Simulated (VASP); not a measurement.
Input of a VASP 6.6.1 run:

INCAR

```
PREC     = Accurate       # precision mode
ENCUT    = 500            # plane-wave cutoff, eV
EDIFF    = 1E-6           # SCF threshold, eV
ISMEAR   = 1              # smearing method
SIGMA    = 0.05           # smearing width, eV
LREAL    = F              # projectors in reciprocal space
LASPH    = T              # aspherical terms in the spheres
NELM     = 120            # most SCF steps
ALGO     = Normal         # electronic algorithm
ISIF     = 2              # what is computed and relaxed
LWAVE    = F              # write WAVECAR
LCHARG   = F              # write CHGCAR
GGA      = CA             # functional
NBANDS   = 32             # bands
GGA_COMPAT= F
```

KPOINTS

```
Automatic mesh
0
Gamma
  5 5 5
```

Contents of POSCAR:

```
ZnHg3
1.0
    4.2985375873      0.0000000000      0.0000000000
    0.0000000000      4.2985375873      0.0000000000
    0.0000000000      0.0000000000      4.2985375873
Zn Hg
1 3
Direct
    0.0000000000      0.0000000000      0.0000000000
    0.0000000000      0.5000000000      0.5000000000
    0.5000000000      0.0000000000      0.5000000000
    0.5000000000      0.5000000000      0.0000000000
```

Potentials or basis: VASP PAW LDA potentials, release 64 (Zn, Hg).

Command:

```console
$ cat potpaw_LDA.64/Zn/POTCAR potpaw_LDA.64/Hg/POTCAR > POTCAR
$ mpirun -np 1 vasp_std > vasp.out
```

Task: Estimate the band gap on the k mesh.

Result: Zero (bands 24 and 25 overlap by 1.76 eV).

Task: Estimate the pressure.

Result: 0.8 GPa.

Caveat: spin-orbit coupling is left out, which moves the levels of the heavy elements.

Time and hardware: the LDA single point behind this (4 atoms in its input) took 14 s on one MPI rank of Intel Xeon (Emerald Rapids). The host was shared, so the time is rough.
